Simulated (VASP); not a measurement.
A run of VASP 6.6.1 is set up as follows.

File INCAR:

```
PREC = Accurate
ENCUT = 600
EDIFF = 1E-6
ISMEAR = -1
SIGMA = 0.05
LREAL = False
LASPH = True
NELM = 120
ALGO = Normal
ISIF = 2
LWAVE = False
LCHARG = False
GGA = B5
ALDAX = 1.0
AGGAX = 1.0
AGGAC = 1.0
ALDAC = 0.0
NBANDS = 16
GGA_COMPAT = False
```

Contents of KPOINTS:

```
Automatic mesh
0
Gamma
  12 12 7
```

POSCAR

```
C
1.0
    2.5632395636      0.0000000000      0.0000000000
   -1.2816197818      2.2198305780      0.0000000000
    0.0000000000      0.0000000000      4.2664600729
C
4
Direct
    0.3333333333      0.6666666667      0.0626028893
    0.6666666667      0.3333333333      0.5626028893
    0.3333333333      0.6666666667      0.4373971107
    0.6666666667      0.3333333333      0.9373971107
```

Potentials or basis: VASP PAW PBE potentials, release 64 (C).

Launch:

```bash
$ cat potpaw_PBE.64/C/POTCAR > POTCAR
$ mpirun -np 1 vasp_std > vasp.out
```

Q: Predict the pressure.

A: -14.9 GPa.

Q: Estimate the band gap on the k mesh.

A: 3.94 eV (least direct gap 5.04 eV).

Q: Predict the largest force.

A: 0.043 eV/Å.

Stress tensor (GPa, compression positive):
```
-14.83   0.00   0.00
  0.00 -14.83   0.00
  0.00   0.00 -14.94
```

Caveat: the cell stands under tension; the PAW data sets were made with another functional, which shifts forces and pressure a little. A k mesh can miss the band edges.

Time and hardware: the BLYP single point behind this (4 atoms in its input) took 40 s on one MPI rank of Intel Xeon (Emerald Rapids). The host was shared with other jobs, which can slow a run.
